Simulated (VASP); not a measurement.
Write the native input for VASP 6.6.1 that does the following.

```
Task                   : single point
Functional             : PBE
Potentials or basis    : VASP PAW PBE potentials, release 64 (Fe, O)
Cutoff                 : 520 eV
k mesh                 : 12 × 12 × 12
Occupations            : fermi-dirac, width 0.0612256 eV
Spin                   : no spin polarisation
Dipole correction      : no
Further INCAR settings : ALGO = Normal; EDIFF = 1e-06; NBANDS = 45
```

The structure of Fe2O3 lies in POSCAR:

```
Fe2O3
1.0
    4.4654755615      0.0000000000      0.0000000000
    0.0000000000      4.4654755615      0.0000000000
    0.0000000000      0.0000000000      4.4654755615
Fe O
4 6
Direct
    0.2500000000      0.2500000000      0.2500000000
    0.7500000000      0.7500000000      0.2500000000
    0.7500000000      0.2500000000      0.7500000000
    0.2500000000      0.7500000000      0.7500000000
    0.5000000000      0.0000000000      0.0000000000
    0.0000000000      0.5000000000      0.0000000000
    0.0000000000      0.0000000000      0.5000000000
    0.5000000000      0.5000000000      0.0000000000
    0.5000000000      0.0000000000      0.5000000000
    0.0000000000      0.5000000000      0.5000000000
```

The input as run:

INCAR

```
SYSTEM = Fe2O3
PREC = Accurate
ENCUT = 520
EDIFF = 1E-6
ISMEAR = -1
SIGMA = 0.06122561905347299
LREAL = .FALSE.
LASPH = .TRUE.
NELM = 60
ALGO = Normal
ISIF = 2
LWAVE = .FALSE.
LCHARG = .FALSE.
GGA = PE
NBANDS = 45
```

KPOINTS

```
Automatic mesh
0
G
  12 12 12
  0 0 0
```

Potentials or basis: VASP PAW PBE potentials, release 64 (Fe, O).

The run is started by

```sh
$ cat potpaw_PBE.64/Fe/POTCAR potpaw_PBE.64/O/POTCAR > POTCAR
$ mpirun -np 1 vasp_std > vasp.out
```

It gave:

```json
{"Pressure": "6.8 GPa", "Band gap on the k mesh": "zero (band 34 reaches 5.52 eV, above the bottom of band 35 at 5.16 eV)"}
```

Caveat: the run has no spin polarisation; semilocal functionals often make such compounds metallic where correlation or magnetic order opens a gap, which also shifts bond lengths.

It took 7.8 min on 1 thread of Oxide Virtual Turin-like Processor, with other jobs on the host, peak memory 0.33 GiB.
